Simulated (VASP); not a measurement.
Here is a VASP 6.6.1 calculation.

The input INCAR:

```
  PREC = Accurate
  ENCUT = 520
  EDIFF = 1E-6
  ISMEAR = -1
  SIGMA = 0.02
  LREAL = False
  LASPH = True
  NELM = 150
  ALGO = Normal
  ISIF = 2
  LWAVE = False
  LCHARG = False
  LMAXMIX = 4
  LDAU = True
  LDAUTYPE = 2
  LDAUL = 2 -1
  LDAUU = 3.9 0
  LDAUJ = 0 0
  LDAUPRINT = 1
  NBANDS = 76
  ISYM = 0
```

File KPOINTS:

```
Automatic mesh
0
Gamma
  3 3 4
```

File POSCAR:

```
Mn3O4
1.0
   -2.8795000000      2.8795000000      4.7300000000
    2.8795000000     -2.8795000000      4.7300000000
    2.8795000000      2.8795000000     -4.7300000000
Mn O
6 8
Direct
    0.0000000000      0.0000000000      0.0000000000
    0.7500000000      0.2500000000      0.5000000000
    0.8750000000      0.6250000000      0.2500000000
    0.3750000000      0.6250000000      0.2500000000
    0.3750000000      0.6250000000      0.7500000000
    0.3750000000      0.1250000000      0.7500000000
    0.6040000000      0.3840000000      0.2200000000
    0.1340000000      0.4140000000      0.2800000000
    0.1640000000      0.3840000000      0.7800000000
    0.1340000000      0.8540000000      0.7200000000
    0.1460000000      0.8660000000      0.2800000000
    0.6160000000      0.3960000000      0.7800000000
    0.5860000000      0.8660000000      0.7200000000
    0.6160000000      0.8360000000      0.2200000000
```

Potentials or basis: VASP PAW LDA potentials, release 64 (Mn_pv, O).

Command:

```sh
$ cat potpaw_LDA.64/Mn_pv/POTCAR potpaw_LDA.64/O/POTCAR > POTCAR
$ mpirun -np 1 vasp_std > vasp.out
```

Question: Predict the largest force.

Answer: 1.939 eV/Å.

Question: Predict the band gap on the k mesh.

Answer: Zero (bands 63 and 64 overlap by 0.20 eV).

Question: Estimate the pressure.

Answer: -23.7 GPa.

Eigenvalues of the final occupation matrices:
```tsv
site	spin	trace	eigenvalues
site 1 d	1	2.50	0.20 0.20 0.25 0.92 0.93
site 1 d	2	2.50	0.20 0.20 0.25 0.92 0.93
site 2 d	1	2.50	0.20 0.20 0.25 0.92 0.93
site 2 d	2	2.50	0.20 0.20 0.25 0.92 0.93
site 3 d	1	2.55	0.15 0.30 0.31 0.88 0.91
site 3 d	2	2.55	0.15 0.30 0.31 0.88 0.91
site 4 d	1	2.55	0.15 0.30 0.31 0.88 0.91
site 4 d	2	2.55	0.15 0.30 0.31 0.88 0.91
site 5 d	1	2.55	0.15 0.30 0.31 0.88 0.91
site 5 d	2	2.55	0.15 0.30 0.31 0.88 0.91
site 6 d	1	2.55	0.15 0.30 0.31 0.88 0.91
site 6 d	2	2.55	0.15 0.30 0.31 0.88 0.91
```

Caveat: the k points lie up to 0.39 Å⁻¹ apart; the run has no spin polarisation; U without spin polarisation on a metal has little footing; forces of over 1 eV/Å act on the atoms, so gaps and moduli don't describe the material at rest. Spin polarisation is off, so any magnetic state and its effect on volume and gap are missing.

The LDA+U single point behind this (14 atoms in its input) needed 29 min (wall time) on one MPI rank of Intel Xeon 8259CL. The host was shared, so the time is rough.
